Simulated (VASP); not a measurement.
# F (C2/c) in VASP: a series of runs

F is run at these levels: r2SCAN; tasks: single point.

Program: VASP 6.6.1. These are calculated values, not measurements. Logs are shortened: lines on timing, memory, paths and dates and some standing lists are left out, and cuts for length are marked.

### 1 The cell of the first run

Symmetry: C2/c, No. 15, monoclinic system. The conventional cell has a = 5.500 Å, b = 3.280 Å, c = 7.280 Å, α = 90.00°, β = 102.17°, γ = 90.00°. Within 2.0 Å of F (site symmetry 1) lie 1 F at 1.49 Å.

### 2 Single point, r2SCAN

Contents of POSCAR:

```
F
1.0
    2.7500000000     -1.6400000000      0.0000000000
    2.7500000000      1.6400000000      0.0000000000
   -1.5347200000      0.0000000000      7.1163900000
F
4
Direct
    0.9680000000      0.6020000000      0.0997000000
    0.3980000000      0.0320000000      0.4003000000
    0.0320000000      0.3980000000      0.9003000000
    0.6020000000      0.9680000000      0.5997000000
```

Contents of INCAR.step1:

```
PREC = Accurate
ENCUT = 520
ISMEAR = 0
SIGMA = 0.02
LREAL = F
LASPH = T
NELM = 100
NBANDS = 22
GGA = PE
ALGO = Normal
EDIFF = 1E-4
LWAVE = T
LCHARG = F
```

Contents of INCAR.step2:

```
PREC = Accurate
ENCUT = 520
EDIFF = 1E-6
ISMEAR = 0
SIGMA = 0.02
LREAL = F
LASPH = T
NELM = 100
ALGO = Normal
ISIF = 2
LWAVE = F
LCHARG = F
METAGGA = R2SCAN
LMIXTAU = T
NBANDS = 22
ISTART = 1
```

Contents of KPOINTS:

```
Automatic mesh
0
Gamma
  4 4 2
  0.5 0.5 0.5
```

Potentials or basis: VASP PAW PBE potentials, release 64 (F).

Command:

```
cat potpaw_PBE.64/F/POTCAR > POTCAR
cp INCAR.step1 INCAR
mpirun -np 1 vasp_std > vasp.out
cp INCAR.step2 INCAR
mpirun -np 1 vasp_std > vasp.out
```

OUTCAR:

```text
PREC = Accurate
   ENCUT = 520
   EDIFF = 1E-6
   ISMEAR = 0
   LREAL = F
   LASPH = T
   NELM = 100
   ISIF = 2
   METAGGA = R2SCAN
   ISTART = 1

 ion  position               nearest neighbor table
   1  0.968  0.602  0.100-   3 1.49
   2  0.398  0.032  0.400-   4 1.49
   3  0.032  0.398  0.900-   1 1.49
   4  0.602  0.968  0.600-   2 1.49

  LATTYP: Found a base centered monoclinic cell.
 ALAT       =     5.5000000000
 B/A-ratio  =     0.5963636364
 C/A-ratio  =     1.3236360154
 COS(beta)  =    -0.2108132423

  Lattice vectors:

 A1 = (   2.7500000000,  -1.6400000000,   0.0000000000)
 A2 = (   2.7500000000,   1.6400000000,   0.0000000000)
 A3 = (  -1.5347200000,   0.0000000000,   7.1163900000)

Analysis of symmetry for initial positions (statically):
=====================================================================
 Subroutine PRICEL returns:
 Original cell was already a primitive cell.

 Routine SETGRP: Setting up the symmetry group for a
 base centered monoclinic supercell.

 Subroutine GETGRP returns: Found  4 space group operations
 (whereof  2 operations were pure point group operations)
 out of a pool of  4 trial point group operations.

The static configuration has the point symmetry S_2 .
 The point group associated with its full space group is C_2h.

Analysis of symmetry for dynamics (positions and initial velocities):
=====================================================================
 Subroutine PRICEL returns:
 Original cell was already a primitive cell.

 Routine SETGRP: Setting up the symmetry group for a
 base centered monoclinic supercell.

 Subroutine GETGRP returns: Found  4 space group operations
 (whereof  2 operations were pure point group operations)
 out of a pool of  4 trial point group operations.

The dynamic configuration has the point symmetry S_2 .
 The point group associated with its full space group is C_2h.

 Subroutine INISYM returns: Found  4 space group operations
 (whereof  2 operations are pure point group operations),
 and found     1 'primitive' translations

----------------------------------------------------------------------------------------

                                     Primitive cell

  volume of cell :      64.1898

  direct lattice vectors                    reciprocal lattice vectors
     2.750000000 -1.640000000  0.000000000     0.181818182 -0.304878049  0.039210892
     2.750000000  1.640000000  0.000000000     0.181818182  0.304878049  0.039210892
    -1.534720000  0.000000000  7.116390000     0.000000000  0.000000000  0.140520685

  length of vectors
     3.201890067  3.201890067  7.279998085     0.357135786  0.357135786  0.140520685

  position of ions in fractional coordinates (direct lattice)
     0.968000000  0.602000000  0.099700000
     0.398000000  0.032000000  0.400300000
     0.032000000  0.398000000  0.900300000
     0.602000000  0.968000000  0.599700000

  ion indices of the primitive-cell ions
   primitive index   ion index
                 1           1
                 2           2
                 3           3
                 4           4

----------------------------------------------------------------------------------------

 KPOINTS: Automatic mesh

Automatic generation of k-mesh.
 Grid dimensions read from file:
 generate k-points for:    4    4    2

 Generating k-lattice:

  Cartesian coordinates                     Fractional coordinates (reciprocal lattice)
     0.045454545 -0.076219512  0.009802723     0.250000000  0.000000000  0.000000000
     0.045454545  0.076219512  0.009802723     0.000000000  0.250000000  0.000000000
     0.000000000  0.000000000  0.070260343     0.000000000  0.000000000  0.500000000

  Length of vectors
     0.089283947  0.089283947  0.070260343

  Shift w.r.t. Gamma in fractional coordinates (k-lattice)
     0.500000000  0.500000000  0.500000000

 Subroutine IBZKPT returns following result:
 ===========================================

 Found     10 irreducible k-points:

 Following reciprocal coordinates:
            Coordinates               Weight
  0.125000  0.125000  0.250000      2.000000
  0.375000  0.125000  0.250000      4.000000
 -0.375000  0.125000  0.250000      4.000000
 -0.125000  0.125000  0.250000      4.000000
  0.375000  0.375000  0.250000      2.000000
 -0.375000  0.375000  0.250000      4.000000
 -0.125000  0.375000  0.250000      4.000000
 -0.375000 -0.375000  0.250000      2.000000
 -0.125000 -0.375000  0.250000      4.000000
 -0.125000 -0.125000  0.250000      2.000000
   k-points           NKPTS =     10   k-points in BZ     NKDIM =     10   number of bands    NBANDS=     22
   number of dos      NEDOS =    301   number of ions     NIONS =      4
   total plane-waves  NPLWV =  31104
   dimension x,y,z NGX =    24 NGY =   24 NGZ =   54
   dimension x,y,z NGXF=    48 NGYF=   48 NGZF=  108
   ions per type =               4
   NGX,Y,Z   is equivalent  to a cutoff of  12.46, 12.46, 12.33 a.u.
   NGXF,Y,Z  is equivalent  to a cutoff of  24.92, 24.92, 24.66 a.u.
 SYSTEM =  unknown system
   PREC   = accura    normal or accurate (medium, high low for compatibility)
   ISTART =      1    job   : 0-new  1-cont  2-samecut
   ICHARG =      0    charge: 1-file 2-atom 10-const
   ISPIN  =      1    spin polarized calculation?
   LNONCOLLINEAR =      F non collinear calculations
   LSORBIT =      F    spin-orbit coupling
   LASPH  =      T    aspherical Exc in radial PAW
   ENCUT  =  520.0 eV  38.22 Ry    6.18 a.u.   5.95  5.95 13.54*2*pi/ulx,y,z
   NELM   =    100;   NELMIN=  2; NELMDL=  0     # of ELM steps
   EDIFF  = 0.1E-05   stopping-criterion for ELM
   LREAL  =      F    real-space projection
   EDIFFG = 0.1E-04   stopping-criterion for IOM
   NSW    =      0    number of steps for IOM
   IBRION =     -1    ionic relax: 0-MD 1-quasi-New 2-CG
   NFREE  =      0    steps in history (QN), initial steepest desc. (CG)
   ISIF   =      2    stress and relaxation
   ISYM   =      2    0-nonsym 1-usesym 2-fastsym
   POTIM  = 0.5000    time-step for ionic-motion
   TEBEG  =    0.0;   TEEND  =   0.0 temperature during run
   PSTRESS=    0.0 pullay stress
   NELECT =      28.0000    total number of electrons
   NUPDOWN=      -1.0000    fix difference up-down
   EMIN   =  10.00;   EMAX   =-10.00  energy-range for DOS
   EFERMI =   0.00;   METHOD = LEGACY
   ISMEAR =     0;   SIGMA  =   0.02  broadening in eV -4-tet -1-fermi 0-gaus
   EFERMI_NEDOS =   21; number of points for ismear=-14 and -15
   IALGO  =     38    algorithm
   IMIX   =      4    mixing-type and parameters
     AMIX     =   0.40;   BMIX     =  1.00
     AMIX_MAG =   1.60;   BMIX_MAG =  1.00
  volume/ion in A,a.u.               =      16.05       108.29
  Fermi-wavevector in a.u.,A,eV,Ry     =   1.241572  2.346232 20.973411  1.541502
  Thomas-Fermi vector in A             =   2.375964
   LORBIT       =      0    0 simple, 1 ext, 2 COOP (PROOUT), +10 PAW based schemes
   METAGGA = R2SCAN    functional components
   LHFCALC =     F    Hartree Fock is set to
   AEXX    =    0.0000 exact exchange contribution
   IVDW    =     0    specifies the selected vdW correction
   LEPSILON=     F    determine dielectric tensor
   LRPA    =     F    only Hartree local field effects (RPA)
 non-spin polarized calculation
 Gauss-broadening in eV      SIGMA  =   0.02
  energy-cutoff  :      520.00
  volume of cell :       64.19
 maximum number of plane-waves:      1748
   NGX = 11   NGY = 11   NGZ = 27

 number of electron      28.0000004 magnetization

 Free energy of the ion-electron system (eV)
  ---------------------------------------------------
  ext. energy  EPLUGINS =         0.00000000
  ---------------------------------------------------
  free energy    TOTEN  =       -12.27545558 eV

  energy without entropy =      -12.27545558  energy(sigma->0) =      -12.27545558

 E-fermi :  -5.9868     XC(G=0):  -7.9066

 val. band max:       -6.1693410408   @ k =  -0.1250   0.1250   0.2500
 cond. band min:      -3.2560957011   @ k =  -0.1250  -0.1250   0.2500
 fundamental gap:      2.9132453396
 Fermi energy:        -5.9868163547

 k-point     1 :       0.1250    0.1250    0.2500
  band No.  band energies     occupation
      1     -31.0137      2.00000
      2     -30.9512      2.00000
      3     -25.9171      2.00000
      4     -25.7683      2.00000
      5     -11.7179      2.00000
      6     -11.3558      2.00000
[... 14 lines left out ...]
     21      16.1902      0.00000
     22      16.2002      0.00000

 k-point     2 :       0.3750    0.1250    0.2500
  band No.  band energies     occupation
      1     -30.9323      2.00000
      2     -30.9141      2.00000
      3     -25.8292      2.00000
      4     -25.7903      2.00000
      5     -11.5554      2.00000
      6     -11.4820      2.00000
[... 14 lines left out ...]
     21      12.3534      0.00000
     22      12.8402      0.00000

 k-point     3 :      -0.3750    0.1250    0.2500
  band No.  band energies     occupation
      1     -30.9179      2.00000
      2     -30.8806      2.00000
      3     -25.8495      2.00000
      4     -25.7561      2.00000
      5     -11.6529      2.00000
      6     -11.3847      2.00000
[... 14 lines left out ...]
     21      11.5160      0.00000
     22      13.9692      0.00000

 k-point     4 :      -0.1250    0.1250    0.2500
  band No.  band energies     occupation
      1     -30.9943      2.00000
      2     -30.9234      2.00000
      3     -25.9216      2.00000
      4     -25.7495      2.00000
      5     -11.7639      2.00000
      6     -11.3092      2.00000
[... 14 lines left out ...]
     21      13.8693      0.00000
     22      14.6710      0.00000

 k-point     5 :       0.3750    0.3750    0.2500
  band No.  band energies     occupation
      1     -30.9227      2.00000
      2     -30.8994      2.00000
      3     -25.8164      2.00000
      4     -25.7659      2.00000
      5     -11.5287      2.00000
      6     -11.4608      2.00000
[... 14 lines left out ...]
     21      12.4785      0.00000
     22      12.5298      0.00000

 k-point     6 :      -0.3750    0.3750    0.2500
  band No.  band energies     occupation
      1     -30.8956      2.00000
      2     -30.8789      2.00000
      3     -25.8020      2.00000
      4     -25.7660      2.00000
      5     -11.5273      2.00000
      6     -11.4695      2.00000
[... 14 lines left out ...]
     21      12.2157      0.00000
     22      12.5700      0.00000

 k-point     7 :      -0.1250    0.3750    0.2500
  band No.  band energies     occupation
      1     -30.9008      2.00000
      2     -30.8980      2.00000
      3     -25.8052      2.00000
      4     -25.8004      2.00000
      5     -11.5323      2.00000
      6     -11.5171      2.00000
[... 14 lines left out ...]
     21      11.8957      0.00000
     22      12.4020      0.00000

 k-point     8 :      -0.3750   -0.3750    0.2500
  band No.  band energies     occupation
      1     -30.9413      2.00000
      2     -30.8801      2.00000
      3     -25.8641      2.00000
      4     -25.7180      2.00000
      5     -11.6820      2.00000
      6     -11.3204      2.00000
[... 14 lines left out ...]
     21      12.1322      0.00000
     22      14.3024      0.00000

 k-point     9 :      -0.1250   -0.3750    0.2500
  band No.  band energies     occupation
      1     -30.9579      2.00000
      2     -30.8877      2.00000
      3     -25.8951      2.00000
      4     -25.7244      2.00000
      5     -11.7458      2.00000
      6     -11.2923      2.00000
[... 14 lines left out ...]
     21      12.8211      0.00000
     22      14.5790      0.00000

 k-point    10 :      -0.1250   -0.1250    0.2500
  band No.  band energies     occupation
      1     -31.0314      2.00000
      2     -30.9323      2.00000
      3     -25.9643      2.00000
      4     -25.7209      2.00000
      5     -11.8494      2.00000
      6     -11.2113      2.00000
[... 14 lines left out ...]
     21      15.7901      0.00000
     22      15.8931      0.00000

------------------------ aborting loop because EDIFF is reached ----------------------------------------

  FORCE on cell =-STRESS in cart. coord.  units (eV):
  Direction    XX          YY          ZZ          XY          YZ          ZX
  --------------------------------------------------------------------------------------
  -------------------------------------------------------------------------------------
  Total       -0.4186522     -1.0091880     -6.3719680      0.0000000      0.0000000     -0.3204081
  in kB      -10.4495510    -25.1893155   -159.0442191      0.0000000      0.0000000     -7.9973803
  external PRESSURE =     -64.8943619 kB  Pullay stress =       0.0000000 kB

 VOLUME and BASIS-vectors are now :
 -----------------------------------------------------------------------------
  energy-cutoff  :      520.00
  volume of cell :       64.19
      direct lattice vectors                 reciprocal lattice vectors
     2.750000000 -1.640000000  0.000000000     0.181818182 -0.304878049  0.039210892
     2.750000000  1.640000000  0.000000000     0.181818182  0.304878049  0.039210892
    -1.534720000  0.000000000  7.116390000     0.000000000  0.000000000  0.140520685

 POSITION                                       TOTAL-FORCE (eV/Angst)
 -----------------------------------------------------------------------------------
      4.16449     -0.60024      0.70950        -0.136559     -0.639705     -2.070900
      0.56815     -0.60024      2.84869         0.136559     -0.639705      2.070900
     -0.19921      0.60024      6.40689         0.136559      0.639705      2.070900
      3.39713      0.60024      4.26770        -0.136559      0.639705     -2.070900
 -----------------------------------------------------------------------------------
    total drift:                                0.000000      0.000000      0.000000

  FREE ENERGIE OF THE ION-ELECTRON SYSTEM (eV)
  ---------------------------------------------------
  free  energy   TOTEN  =       -12.2754555841 eV

  energy  without entropy=      -12.2754555841  energy(sigma->0) =      -12.27545558
```

Wall time 24 s (1 thread of Intel Xeon 6975P-C (Granite Rapids), shared host); peak memory 0.16 GiB.

What came out:

| Item | Value |
| --- | --- |
| Free energy | -12.2755 eV |
| Pressure | -6.5 GPa |
| Largest force | 2.172 eV/Å |
| Band gap on the k mesh | 2.91 eV (least direct gap 2.93 eV) |

Forces in eV/Å, atoms in the order of the input:
```
F   -0.137 -0.640 -2.071
F    0.137 -0.640  2.071
F    0.137  0.640  2.071
F   -0.137  0.640 -2.071
```

Caveat: the k points lie up to 0.56 Å⁻¹ apart; the PAW data sets were made with another functional, which shifts forces and pressure a little; a shifted mesh leaves out Γ, where band edges can lie. A k mesh can miss the band edges.

(Part 1 of 2 ends here.)
